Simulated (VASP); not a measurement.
**SiGe: single point with LDA**

SiGe, a slab with vacuum:

```
Si Ge
1.0
     3.93100    0.00000    0.00000
    -1.96550    3.40435    0.00000
     0.00000    0.00000   28.00000
Si Ge
1 1
Direct
  0.33333 0.66667 0.51275
  0.66667 0.33333 0.48725
```

```yaml
Program: VASP 6.6.1
Task: single point
Functional: LDA
Potentials_or_basis: VASP PAW LDA potentials, release 64 (Si, Ge_d)
Cutoff: 410 eV
k_mesh: 12 × 12 × 1
Occupations: gaussian, width 0.1 eV
Spin: no spin polarisation
Dipole_correction: yes
Further_INCAR_settings: ALGO = Normal; EDIFF = 1e-06; NBANDS = 16; NELMDL = -8
```

```json
{
  "Largest force": "0.683 eV/Å",
  "Band gap on the k mesh": "0.03 eV",
  "Ionisation potential of the upper face": "4.81 eV"
}
```

Forces in eV/Å, atoms in the order of the input:
```
Si   0.000  0.000 -0.683
Ge   0.000  0.000  0.683
```

Levels at points of the mesh, in eV from the valence-band top:
```tsv
k point	band 7	band 8	band 9	band 10	band 11	band 12
(0.00, 0.00, 0.00)	-3.34	-0.38	-0.38	1.48	2.18	3.75
(0.50, 0.00, 0.00)	-6.88	-1.89	-1.09	0.62	1.71	5.33
```

Run time: 2.3 min on 1 thread of Intel(R) Xeon(R) Processor (Emerald Rapids), on a shared host, peak memory 0.33 GiB.

Caveat: semilocal functionals underestimate gaps, and a narrow one can read as zero.
